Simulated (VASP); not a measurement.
Here is a VASP 6.6.1 calculation.

The input INCAR:

```
  ALGO = Normal
  EDIFF = 1E-6
  ENCUT = 600
  GGA = PE
  GGA_COMPAT = F
  ISIF = 2
  ISMEAR = 0
  LASPH = T
  LCHARG = F
  LREAL = F
  LWAVE = F
  NBANDS = 26
  NELM = 120
  PREC = Accurate
  SIGMA = 0.2
```

The input KPOINTS:

```
k-points
0
Gamma
  6 6 2
```

Contents of POSCAR:

```
AlSi2N
1.0
    2.7913955142      0.0000000000      0.0000000000
   -1.3956977571      2.4174194273      0.0000000000
    0.0000000000      0.0000000000     14.2858376107
Al Si N
2 4 2
Direct
    0.6666666667      0.3333333333      0.2500000000
    0.3333333333      0.6666666667      0.7500000000
    0.3333333333      0.6666666667      0.0924968380
    0.6666666667      0.3333333333      0.9075031620
    0.6666666667      0.3333333333      0.5924968380
    0.3333333333      0.6666666667      0.4075031620
    0.0000000000      0.0000000000      0.0000000000
    0.0000000000      0.0000000000      0.5000000000
```

Potentials or basis: VASP PAW PBE potentials, release 64 (Al, Si, N).

The run is started by

```bash
$ cat potpaw_PBE.64/Al/POTCAR potpaw_PBE.64/Si/POTCAR potpaw_PBE.64/N/POTCAR > POTCAR
$ mpirun -np 1 vasp_std > vasp.out
```

Question: Estimate the band gap on the k mesh.

Answer: Zero (bands 16 and 17 overlap by 5.78 eV).

Question: What does it give for the pressure?

Answer: -0.1 GPa.

Question: What does it give for the largest force?

Answer: 0.028 eV/Å.

Forces in eV/Å, atoms in the order of the input:
```
Al   0.000  0.000  0.000
Al   0.000  0.000  0.000
Si   0.000  0.000 -0.028
Si   0.000  0.000  0.028
Si   0.000  0.000 -0.028
Si   0.000  0.000  0.028
N    0.000  0.000  0.000
N    0.000  0.000  0.000
```

Caveat: the k points lie up to 0.43 Å⁻¹ apart, too coarse for converged energies and pressures of a metal.

Cost: the PBE single point behind this (8 atoms in its input) needed 36 s of wall time on one MPI rank of Intel Xeon 8481C. The host was shared with other jobs.
